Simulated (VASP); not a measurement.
MoS2: single point with PBE+D3(BJ)

The system is MoS2.

```
Mo S
1.0
     1.58506    0.91514    6.02091
    -1.58506    0.91514    6.02091
     0.00000   -1.83027    6.02091
Mo S
1 2
Direct
  0.00000 0.00000 0.00000
  0.75557 0.75557 0.75557
  0.24443 0.24443 0.24443
```

```yaml
Program: VASP 6.6.1
Task: single point
Functional: PBE
Dispersion: D3(BJ)
Potentials_or_basis: VASP PAW PBE potentials, release 64 (Mo_sv, S)
Cutoff: 520 eV
k_mesh: 8 × 8 × 8
Occupations: gaussian, width 0.05 eV
Spin: collinear spin
Starting_moments: "[0.05, 0.0, 0.0] μB"
Dipole_correction: no
Further_INCAR_settings: ALGO = Normal; EDIFF = 1e-06; NBANDS = 24
```

| Quantity | Value |
| --- | --- |
| Pressure | -3.5 GPa |
| Largest force | 0.316 eV/Å |
| Band gap on the k mesh | zero (filled and empty bands overlap) |
| Net moment | 0.00 μB per cell |
| Valence electrons inside the program's atomic spheres | Mo 12.38; S 3.68 |
| Dispersion energy per atom | -0.434 eV |

Forces on the atoms (eV/Å):
```
Mo   0.000  0.000  0.000
S    0.000  0.000 -0.316
S    0.000  0.000  0.316
```

Stress tensor (GPa, compression positive):
```
-3.27  0.00  0.00
 0.00 -3.27  0.00
 0.00  0.00 -3.95
```

Levels at points of the mesh, in eV from the Fermi level:
Spin up:
| k point | band 10 | band 11 | band 12 | band 13 | band 14 | band 15 | band 16 | band 17 |
| --- | --- | --- | --- | --- | --- | --- | --- | --- |
| (0.00, 0.00, 0.00) | -1.44 | -1.43 | -0.80 | -0.80 | -0.02 | -0.02 | 3.08 | 3.08 |
| (0.50, 0.00, 0.00) | -3.95 | -2.72 | -1.92 | -1.31 | 1.24 | 2.04 | 3.03 | 3.86 |
| (0.50, 0.50, 0.00) | -3.82 | -2.78 | -2.36 | -1.68 | 1.24 | 1.73 | 3.66 | 4.71 |
| (0.50, 0.50, 0.50) | -3.63 | -0.78 | -0.78 | -0.20 | -0.20 | -0.13 | 3.27 | 3.27 |
Spin down:
```csv
k point,band 9,band 10,band 11,band 12,band 13,band 14,band 15,band 16,band 17,band 18
"(0.00, 0.00, 0.00)",-3.67,-1.44,-1.43,-0.80,-0.80,-0.02,-0.02,3.08,3.08,6.29
"(0.50, 0.00, 0.00)",-5.26,-3.95,-2.72,-1.92,-1.31,1.24,2.04,3.03,3.86,5.63
"(0.50, 0.50, 0.00)",-4.41,-3.82,-2.78,-2.36,-1.68,1.24,1.73,3.66,4.71,4.83
"(0.50, 0.50, 0.50)",-3.63,-3.63,-0.78,-0.78,-0.20,-0.20,-0.13,3.27,3.27,6.49
```

It took 5 min on 1 thread of AMD EPYC 9R45 96-Core Processor (Zen 5) (shared host), peak memory 0.44 GiB.

Caveat: three body term missing; the cell stands under tension.
